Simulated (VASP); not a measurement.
Write the native input for VASP 6.6.1 that does the following.

| Quantity | Value |
| --- | --- |
| Task | single point |
| Functional | PBE |
| Potentials or basis | VASP PAW PBE potentials, release 64 (Mn_pv, Hg) |
| Cutoff | 520 eV |
| k mesh | 3 × 3 × 10 |
| Occupations | fermi-dirac, width 0.05 eV |
| Spin | collinear spin, ferrimagnetic start |
| Starting moments | [4.5, 4.5, 4.5, -4.5, 0.0, 0.0, 0.0, 0.0, 0.0, 0.0, 0.0, 0.0, 0.0, 0.0] μB |
| Dipole correction | no |
| Further INCAR settings | ALGO = Normal; EDIFF = 1e-07; NBANDS = 103 |

The structure of Mn2Hg5 lies in POSCAR:

```
Mn2Hg5
1.0
    9.7577000000      0.0000000000      0.0000000000
    0.0000000000      9.7577000000      0.0000000000
    0.0000000000      0.0000000000      2.9980000000
Mn Hg
4 10
Direct
    0.1800000000      0.6800000000      0.5000000000
    0.3200000000      0.1800000000      0.5000000000
    0.8200000000      0.3200000000      0.5000000000
    0.6800000000      0.8200000000      0.5000000000
    0.0630000000      0.2040000000      0.0000000000
    0.7960000000      0.0630000000      0.0000000000
    0.9370000000      0.7960000000      0.0000000000
    0.2040000000      0.9370000000      0.0000000000
    0.5630000000      0.2960000000      0.0000000000
    0.2960000000      0.4370000000      0.0000000000
    0.4370000000      0.7040000000      0.0000000000
    0.7040000000      0.5630000000      0.0000000000
    0.0000000000      0.5000000000      0.0000000000
    0.5000000000      0.0000000000      0.0000000000
```

These files were run (other wordings do the same):

INCAR

```
  ALGO = Normal
  EDIFF = 1E-7
  ENCUT = 520
  GGA = PE
  ISIF = 2
  ISMEAR = -1
  ISPIN = 2
  LASPH = True
  LCHARG = True
  LELF = True
  LMAXMIX = 4
  LORBIT = 11
  LREAL = False
  LUSENCCL = False
  LVHAR = True
  LWAVE = False
  MAGMOM = 4.5 4.5 4.5 -4.5 0 0 0 0 0 0 0 0 0 0
  NBANDS = 103
  NELM = 150
  PREC = Accurate
  SIGMA = 0.05
```

KPOINTS

```
k-points
0
Gamma
  3 3 10
```

Potentials or basis: VASP PAW PBE potentials, release 64 (Mn_pv, Hg).

Run with:

```sh
$ cat potpaw_PBE.64/Mn_pv/POTCAR potpaw_PBE.64/Hg/POTCAR > POTCAR
$ mpirun -np 1 vasp_std > vasp.out
```

It gave:

```json
{"Pressure": "3.1 GPa", "Largest force": "0.087 eV/Å", "Net moment": "7.60 μB per cell", "Site moments": "Mn +3.76, +3.77, -3.73 (each value once); Hg -0.03, -0.00, -0.04, -0.01 (each value once) μB", "Valence electrons inside the program's atomic spheres": "Mn 11.40, 11.39 (each value once); Hg 10.53, 10.57 (each value once)"}
```

Caveat: the cell stands under pressure.

It took 15 min on 1 × NVIDIA H100 80GB with 1 thread of AMD EPYC 7R13 Processor (Zen 3) (shared host), peak memory 2 GiB.
